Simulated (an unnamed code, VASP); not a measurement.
## Two plane-wave programs on GaB8

INCAR

```
ALGO     = Normal         # electronic algorithm
EDIFF    = 1E-7           # SCF threshold, eV
EDIFFG   = -0.04          # ionic threshold
ENCUT    = 600            # plane-wave cutoff, eV
GGA      = PE             # functional
IBRION   = 2              # ionic algorithm
ISIF     = 3              # what is computed and relaxed
ISMEAR   = 0              # smearing method
LASPH    = T              # aspherical terms in the spheres
LCHARG   = F              # write CHGCAR
LREAL    = F              # projectors in reciprocal space
LWAVE    = F              # write WAVECAR
NELM     = 60             # most SCF steps
NSW      = 90             # ionic steps
PREC     = Accurate       # precision mode
SIGMA    = 0.1            # smearing width, eV
```

KPOINTS

```
k-points
0
Gamma
  4 4 4
```

Contents of POSCAR:

```
GaB8
1.0
    2.6832218500     -3.5403857500      0.0000000000
    2.6832218500      3.5403857500      0.0000000000
    0.0000000000      0.0000000000      3.9745456300
Ga B
1 8
Direct
    0.5000000000      0.5000000000      0.0000000000
    0.1358330700      0.1358330700      0.5000000000
    0.8641669300      0.8641669300      0.5000000000
    0.3992126800      0.6007873200      0.5000000000
    0.6007873200      0.3992126800      0.5000000000
    0.1224203800      0.4663334200      0.5000000000
    0.8775796200      0.5336665800      0.5000000000
    0.4663334200      0.1224203800      0.5000000000
    0.5336665800      0.8775796200      0.5000000000
```

Input for the unnamed code:

```yaml
crystal:
  lattice:
    - [2.68322185, -3.54038575, 0.0]
    - [2.68322185, 3.54038575, 0.0]
    - [0.0, 0.0, 3.97454563]
  atoms:
    - { symbol: Ga, position: [0.5, 0.5, 0.0] }
    - { symbol: B, position: [0.13583307, 0.13583307, 0.5] }
    - { symbol: B, position: [0.86416693, 0.86416693, 0.5] }
    - { symbol: B, position: [0.39921268, 0.60078732, 0.5] }
    - { symbol: B, position: [0.60078732, 0.39921268, 0.5] }
    - { symbol: B, position: [0.12242038, 0.46633342, 0.5] }
    - { symbol: B, position: [0.87757962, 0.53366658, 0.5] }
    - { symbol: B, position: [0.46633342, 0.12242038, 0.5] }
    - { symbol: B, position: [0.53366658, 0.87757962, 0.5] }
basis:
  ecutwfc: 420
kpoints:
  mp_grid: { grid: [4, 4, 4] }
hamiltonian:
  xc: pbe
scf:
  occupations: { method: gaussian, width: 0.1 }
  lower_state_search: "off"
output:
  forces: true
  stress: true
  eigenvalues: true
relax:
  adjacent_minimum: "off"
  f_tol: 0.04
  max_steps: 70
  cell: { stress_tol: 0.4 }
```

Alike in both runs: task relaxation of cell and atoms; functional PBE; k mesh 4 × 4 × 4; occupations gaussian, width 0.1 eV; no spin polarisation.

```csv
,VASP,unnamed code
version,VASP 6.6.1,unnamed code
potentials or method,"VASP PAW PBE potentials, release 64 (Ga_d, B), cutoff 600 eV","scalar-relativistic, plane waves, PAW"
valence electrons in the cell,37,37
```

The unnamed code gave:

```
gap on the k mesh at the Fermi level, each at its own relaxed structure (eV) : none
relaxed volume (Å³/atom)                                                     : 10.61
relaxed cell length with the largest relative difference (Å)                 : 3.403
```

Estimate VASP's values.

gap on the k mesh at the Fermi level, each at its own relaxed structure (eV): none; relaxed volume (Å³/atom): 10.61; relaxed cell length with the largest relative difference (Å): 3.407.

A gap of «none» marks a metal or a gap that the smearing closes.

The k mesh is coarse, so the values compare programs but aren't converged. Noted on VASP's run: the volume moved by over 15 %.

Time and hardware:

|  | unnamed code | VASP |
| --- | --- | --- |
| wall time | 86 s | not given |
| run on | 1 thread | 1 core |
| processor | Intel Xeon at 2.7 GHz | Intel Xeon 6975P-C (Granite Rapids) |
| launch command | `dft run input.yaml --threads 1 --pin off --max-ram 2560MiB --backend cpu --events-out ev --progress --plain --runs-dir out` | `mpirun -np 1 vasp_std > vasp.out` |

Each run was timed once on a shared host, so it is rough. The unnamed code's time covers its whole relaxation, of 20 steps. The unnamed code was a development build.
